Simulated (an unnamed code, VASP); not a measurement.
One calculation of Ge8MoW3, two programs

```
Ge Mo W
1.0
     5.04660    0.00000    0.00000
     0.00000    5.04660    0.00000
     0.00000    0.00000    8.80512
Ge Mo W
8 1 3
Direct
  0.00000 0.50000 0.33330
  0.00000 0.00000 0.83330
  0.50000 0.50000 0.83330
  0.50000 0.00000 0.33330
  0.00000 0.50000 0.66670
  0.00000 0.00000 0.16670
  0.50000 0.50000 0.16670
  0.50000 0.00000 0.66670
  0.50000 0.50000 0.50000
  0.00000 0.50000 0.00000
  0.00000 0.00000 0.50000
  0.50000 0.00000 0.00000
```

Alike in both runs: task single point; functional PBE; k mesh 4 × 4 × 2; occupations gaussian, width 0.1 eV; no spin polarisation.

|  | VASP | unnamed code |
| --- | --- | --- |
| version | VASP 6.6.1 | unnamed code |
| potentials or method | VASP PAW PBE potentials, release 64 (Ge_d, Mo_sv, W_sv) | scalar-relativistic, plane waves, PAW |
| plane-wave cutoff (eV) | 520 | 420 |
| valence electrons in the cell | 168 | 168 |

```csv
,VASP,unnamed code,unnamed code less VASP
gap on the k mesh at the Fermi level (eV),none,none,-
pressure (GPa),-20.9,-20.9,-0.05
"traceless stress, the component that is largest in VASP (GPa)",-0.98,-0.98,-0.004
rms of the force components (eV/Å),0.351,0.351,+0.0004
```

Atom by atom the forces differ by 0.000 eV/Å (rms over components). A gap of «none» marks a metal or a gap that the smearing closes. With one functional, cell and mesh, what is left measures potentials, basis and numerics.

Neither program's run includes spin-orbit coupling.

How long it took:

- unnamed code: 25 s of wall time on 1 thread of an Intel Xeon at 2.5 GHz (Skylake/Cascade Lake), started by `dft run input.yaml --threads 1 --pin off --max-ram 2560MiB --backend cpu --events-out ev --progress --plain --runs-dir out`.

Each time is that of a single run on a host shared with other jobs, which can slow it. A time includes anything else that the run computed. The unnamed code was a development build. These times show the scale of the cost.
